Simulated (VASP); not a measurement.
# Ru (P6_3/mmc) in VASP: single point with PBEsol

Aim: the single point of Ru with PBEsol.

Program: VASP 6.6.1. These are calculated values, not measurements. Logs are shortened: lines on timing, memory, paths and dates and some standing lists are left out, and cuts for length are marked.

### Step 1. The cell of the first run

The structure is hexagonal, space group P6_3/mmc (No. 194). The conventional cell has a = 2.690 Å, b = 2.690 Å, c = 4.252 Å, α = 90.00°, β = 90.00°, γ = 120.00°. Within 3.5 Å of Ru (site symmetry -6m2) lie 12 Ru at 2.63 to 2.69 Å.

### Step 2. Single point, PBEsol

Contents of INCAR:

```
SYSTEM = Ru
ALGO = Fast ; EDIFF = 1E-6
ENCUT = 520 ; GGA = PS
ISIF = 2 ; ISMEAR = 0
LASPH = .TRUE. ; LCHARG = .FALSE.
LREAL = .FALSE. ; LWAVE = .FALSE.
NBANDS = 36 ; NELM = 100
PREC = Accurate ; SIGMA = 0.15
```

Contents of KPOINTS:

```
k-points
0
G
  14 14 14
  0 0 0
```

Contents of POSCAR:

```
Ru
1.0
   -2.6895239998      0.0000000000      0.0000000000
    0.0000000000      4.6583922158      0.0000000000
    1.3447619999     -2.3291961079     -4.2519209521
Ru
4
Direct
    0.8750000000      0.2083333333      0.7500000000
    0.3750000000      0.7083333333      0.7500000000
    0.1250000000      0.7916666667      0.2500000000
    0.6250000000      0.2916666667      0.2500000000
```

Potentials or basis: VASP PAW PBE potentials, release 64 (Ru_pv).

The run is started by

```
> cat potpaw_PBE.64/Ru_pv/POTCAR > POTCAR
> mpirun -np 1 vasp_std > vasp.out
```

OUTCAR:

```text
SYSTEM = Ru
   EDIFF = 1E-6
   ENCUT = 520
   GGA = PS
   ISIF = 2
   ISMEAR = 0
   LASPH = .TRUE.
   LREAL = .FALSE.
   NELM = 100
   PREC = Accurate

 ion  position               nearest neighbor table
   1  0.875  0.208  0.750-   4 2.63   4 2.63   3 2.63   3 2.63   4 2.63   3 2.63   2 2.69   2 2.69
                             2 2.69   2 2.69
   2  0.375  0.708  0.750-   3 2.63   3 2.63   4 2.63   4 2.63   4 2.63   3 2.63   1 2.69   1 2.69
                             1 2.69   1 2.69
   3  0.125  0.792  0.250-   1 2.63   1 2.63   2 2.63   2 2.63   1 2.63   2 2.63   4 2.69   4 2.69
                             4 2.69   4 2.69
   4  0.625  0.292  0.250-   2 2.63   2 2.63   1 2.63   1 2.63   2 2.63   1 2.63   3 2.69   3 2.69
                             3 2.69   3 2.69

  LATTYP: Found a body centered orthorhombic cell.
 ALAT       =     2.6895239998
 B/A-ratio  =     1.7320508076
 C/A-ratio  =     3.1618390112

  Lattice vectors:

 A1 = (  -1.3447619999,   2.3291961079,   4.2519209521)
 A2 = (   1.3447619999,  -2.3291961079,   4.2519209521)
 A3 = (   1.3447619999,   2.3291961079,  -4.2519209521)

Analysis of symmetry for initial positions (statically):
=====================================================================
 Subroutine PRICEL returns following result:

  LATTYP: Found a hexagonal cell.
 ALAT       =     2.6895239998
 C/A-ratio  =     1.5809195056

  Lattice vectors:

 A1 = (   2.6895239998,   0.0000000000,   0.0000000000)
 A2 = (  -1.3447619999,  -2.3291961079,   0.0000000000)
 A3 = (   0.0000000000,   0.0000000000,  -4.2519209521)

   2 primitive cells build up your supercell.

 Routine SETGRP: Setting up the symmetry group for a
 body centered orthorhombic supercell.

 Subroutine GETGRP returns: Found  8 space group operations
 (whereof  4 operations were pure point group operations)
 out of a pool of  8 trial point group operations.

The static configuration has the point symmetry C_2h.
 The point group associated with its full space group is D_2h.

Analysis of symmetry for dynamics (positions and initial velocities):
=====================================================================
 Subroutine PRICEL returns following result:

  LATTYP: Found a hexagonal cell.
 ALAT       =     2.6895239998
 C/A-ratio  =     1.5809195056

  Lattice vectors:

 A1 = (   2.6895239998,   0.0000000000,   0.0000000000)
 A2 = (  -1.3447619999,  -2.3291961079,   0.0000000000)
 A3 = (   0.0000000000,   0.0000000000,  -4.2519209521)

   2 primitive cells build up your supercell.

 Routine SETGRP: Setting up the symmetry group for a
 body centered orthorhombic supercell.

 Subroutine GETGRP returns: Found  8 space group operations
 (whereof  4 operations were pure point group operations)
 out of a pool of  8 trial point group operations.

The dynamic configuration has the point symmetry C_2h.
 The point group associated with its full space group is D_2h.

 Subroutine INISYM returns: Found  8 space group operations
 (whereof  4 operations are pure point group operations),
 and found     2 'primitive' translations

----------------------------------------------------------------------------------------

                                     Primitive cell

  volume of cell :      26.6359

  direct lattice vectors                    reciprocal lattice vectors
     2.689524000  0.000000000  0.000000000     0.371813005 -0.214666338  0.000000000
    -1.344762000 -2.329196108  0.000000000     0.000000000 -0.429332677  0.000000000
     0.000000000  0.000000000 -4.251920952     0.000000000  0.000000000 -0.235187815

  length of vectors
     2.689524000  2.689524000  4.251920952     0.429332677  0.429332677  0.235187815

  position of ions in fractional coordinates (direct lattice)
     0.666666667  0.333333333  0.750000000
     0.333333333  0.666666667  0.250000000

  ion indices of the primitive-cell ions
   primitive index   ion index
                 1           1
                 2           4

----------------------------------------------------------------------------------------

 KPOINTS: k-points

Automatic generation of k-mesh.
 Grid dimensions read from file:
 generate k-points for:   14   14   14

 Generating k-lattice:

  Cartesian coordinates                     Fractional coordinates (reciprocal lattice)
    -0.026558072  0.000000000 -0.008399565     0.071428571  0.000000000  0.000000000
     0.000000000  0.015333310 -0.008399565     0.000000000  0.071428571  0.000000000
     0.000000000  0.000000000 -0.016799130     0.000000000  0.000000000  0.071428571

  Length of vectors
     0.027854692  0.017483223  0.016799130

  Shift w.r.t. Gamma in fractional coordinates (k-lattice)
     0.000000000  0.000000000  0.000000000

 Subroutine IBZKPT returns following result:
 ===========================================

 Found    428 irreducible k-points:

 Following reciprocal coordinates:
            Coordinates               Weight
  0.000000  0.000000  0.000000      1.000000
  0.071429  0.000000  0.000000      4.000000
  0.142857  0.000000  0.000000      4.000000
  0.214286  0.000000  0.000000      4.000000
  0.285714  0.000000  0.000000      4.000000
  0.357143  0.000000  0.000000      4.000000
[... 16 lines left out ...]
  0.000000  0.142857 -0.000000      4.000000
  0.071429  0.142857 -0.000000      8.000000
 [... further k-points ...]
   k-points           NKPTS =    428   k-points in BZ     NKDIM =    428   number of bands    NBANDS=     36
   number of dos      NEDOS =    301   number of ions     NIONS =      4
   total plane-waves  NPLWV =  28800
   dimension x,y,z NGX =    20 NGY =   36 NGZ =   40
   dimension x,y,z NGXF=    40 NGYF=   72 NGZF=   80
   ions per type =               4
   NGX,Y,Z   is equivalent  to a cutoff of  12.36, 12.85, 13.22 a.u.
   NGXF,Y,Z  is equivalent  to a cutoff of  24.72, 25.69, 26.43 a.u.
 SYSTEM =  Ru
   PREC   = accura    normal or accurate (medium, high low for compatibility)
   ISTART =      0    job   : 0-new  1-cont  2-samecut
   ICHARG =      2    charge: 1-file 2-atom 10-const
   ISPIN  =      1    spin polarized calculation?
   LNONCOLLINEAR =      F non collinear calculations
   LSORBIT =      F    spin-orbit coupling
   LASPH  =      T    aspherical Exc in radial PAW
   ENCUT  =  520.0 eV  38.22 Ry    6.18 a.u.   5.00  8.66  9.35*2*pi/ulx,y,z
   NELM   =    100;   NELMIN=  2; NELMDL= -5     # of ELM steps
   EDIFF  = 0.1E-05   stopping-criterion for ELM
   LREAL  =      F    real-space projection
   EDIFFG = 0.1E-04   stopping-criterion for IOM
   NSW    =      0    number of steps for IOM
   IBRION =     -1    ionic relax: 0-MD 1-quasi-New 2-CG
   NFREE  =      0    steps in history (QN), initial steepest desc. (CG)
   ISIF   =      2    stress and relaxation
   ISYM   =      2    0-nonsym 1-usesym 2-fastsym
   POTIM  = 0.5000    time-step for ionic-motion
   TEBEG  =    0.0;   TEEND  =   0.0 temperature during run
   PSTRESS=    0.0 pullay stress
   NELECT =      56.0000    total number of electrons
   NUPDOWN=      -1.0000    fix difference up-down
   EMIN   =  10.00;   EMAX   =-10.00  energy-range for DOS
   EFERMI =   0.00;   METHOD = LEGACY
   ISMEAR =     0;   SIGMA  =   0.15  broadening in eV -4-tet -1-fermi 0-gaus
   EFERMI_NEDOS =   21; number of points for ismear=-14 and -15
   IALGO  =     68    algorithm
   IMIX   =      4    mixing-type and parameters
     AMIX     =   0.40;   BMIX     =  1.00
     AMIX_MAG =   1.60;   BMIX_MAG =  1.00
  volume/ion in A,a.u.               =      13.32        89.87
  Fermi-wavevector in a.u.,A,eV,Ry     =   1.664582  3.145605 37.699491  2.770834
  Thomas-Fermi vector in A             =   2.751101
   LORBIT       =      0    0 simple, 1 ext, 2 COOP (PROOUT), +10 PAW based schemes
   GGA     = PS    functional components
   LHFCALC =     F    Hartree Fock is set to
   AEXX    =    0.0000 exact exchange contribution
   IVDW    =     0    specifies the selected vdW correction
   LEPSILON=     F    determine dielectric tensor
   LRPA    =     F    only Hartree local field effects (RPA)
 non-spin polarized calculation
 RMM-DIIS sequential band-by-band and
 Gauss-broadening in eV      SIGMA  =   0.15
  energy-cutoff  :      520.00
  volume of cell :       53.27
 maximum number of plane-waves:      1458
   NGX =  9   NGY = 17   NGZ = 19

 number of electron      56.0000009 magnetization

 Free energy of the ion-electron system (eV)
  ---------------------------------------------------
  ext. energy  EPLUGINS =         0.00000000
  ---------------------------------------------------
  free energy    TOTEN  =       -40.69907990 eV

  energy without entropy =      -40.66140193  energy(sigma->0) =      -40.68024091

 E-fermi :  13.0543     XC(G=0): -14.4008

 val. band max:       13.0534590358   @ k =   0.0000   0.0714  -0.0000
 cond. band min:      13.0549997863   @ k =   0.2857   0.4286   0.1429
 fundamental gap:      0.0015407504
 Fermi energy:        13.0543075560

 k-point     1 :       0.0000    0.0000    0.0000
  band No.  band energies     occupation
      1     -30.6273      2.00000
      2     -30.5183      2.00000
      3     -30.5183      2.00000
      4     -29.7233      2.00000
      5     -29.7233      2.00000
      6     -29.7098      2.00000
[... 28 lines left out ...]
     35      16.4942      0.00000
     36      16.4942      0.00000

 k-point     2 :       0.0714    0.0000    0.0000
  band No.  band energies     occupation
      1     -30.6098      2.00000
      2     -30.5178      2.00000
      3     -30.4914      2.00000
      4     -29.8083      2.00000
      5     -29.7704      2.00000
      6     -29.6864      2.00000
[... 28 lines left out ...]
     35      16.8538      0.00000
     36      17.3766      0.00000

 k-point     3 :       0.1429    0.0000    0.0000
  band No.  band energies     occupation
      1     -30.5597      2.00000
      2     -30.4891      2.00000
      3     -30.4423      2.00000
      4     -29.9210      2.00000
      5     -29.8453      2.00000
      6     -29.7316      2.00000
[... 28 lines left out ...]
     35      18.0591      0.00000
     36      18.6847      0.00000
[... 742 lines left out ...]
 k-point    23 :       0.0000    0.1429   -0.0000
  band No.  band energies     occupation
      1     -30.5948      2.00000
      2     -30.5066      2.00000
      3     -30.4498      2.00000
      4     -29.7647      2.00000
      5     -29.7473      2.00000
      6     -29.6808      2.00000
[... 28 lines left out ...]
     35      15.8368      0.00000
     36      16.9351      0.00000

 k-point    24 :       0.0714    0.1429   -0.0000
  band No.  band energies     occupation
      1     -30.5648      2.00000
      2     -30.5002      2.00000
      3     -30.4195      2.00000
      4     -29.8429      2.00000
      5     -29.7494      2.00000
      6     -29.7117      2.00000
[... 28 lines left out ...]
     35      16.2081      0.00000
     36      17.6774      0.00000

 [... further k-points ...]
[... 5 lines left out ...]
  --------------------------------------------------------------------------------------
  -------------------------------------------------------------------------------------
  Total        0.1373273      0.0338379     -0.1253945      0.0000000      0.0000000      0.0000000
  in kB        4.1301985      1.0176954     -3.7713118      0.0000000      0.0000000      0.0000000
  external PRESSURE =       0.4588607 kB  Pullay stress =       0.0000000 kB

 VOLUME and BASIS-vectors are now :
 -----------------------------------------------------------------------------
  energy-cutoff  :      520.00
  volume of cell :       53.27
      direct lattice vectors                 reciprocal lattice vectors
    -2.689524000  0.000000000  0.000000000    -0.371813005  0.000000000 -0.117593908
     0.000000000  4.658392216  0.000000000     0.000000000  0.214666338 -0.117593908
     1.344762000 -2.329196108 -4.251920952     0.000000000  0.000000000 -0.235187815

 POSITION                                       TOTAL-FORCE (eV/Angst)
 -----------------------------------------------------------------------------------
     -1.34476     -0.77640     -3.18894         0.000000      0.014256      0.000000
      0.00000      1.55280     -3.18894        -0.000000      0.014256     -0.000000
      0.00000      3.10559     -1.06298         0.000000     -0.014256     -0.000000
     -1.34476      0.77640     -1.06298        -0.000000     -0.014256      0.000000
 -----------------------------------------------------------------------------------
    total drift:                                0.000000      0.000000      0.000000

  FREE ENERGIE OF THE ION-ELECTRON SYSTEM (eV)
  ---------------------------------------------------
  free  energy   TOTEN  =       -40.6990798974 eV

  energy  without entropy=      -40.6614019302  energy(sigma->0) =      -40.68024091
```

Wall time 11 min (1 thread of Intel Xeon 8259CL, shared host); peak memory 0.61 GiB.

Results:

* Free energy: -40.6991 eV
* Pressure: 0.0 GPa
* Largest force: 0.014 eV/Å
* Band gap on the k mesh: zero (bands 28 and 29 overlap by 2.85 eV)

Forces on the atoms (eV/Å):
```
Ru   0.000  0.014  0.000
Ru   0.000  0.014  0.000
Ru   0.000 -0.014  0.000
Ru   0.000 -0.014  0.000
```

Stress tensor (GPa, compression positive):
```
 0.41  0.00  0.00
 0.00  0.10  0.00
 0.00  0.00 -0.38
```

Caveat: the PAW data sets were made with another functional, which shifts forces and pressure a little.
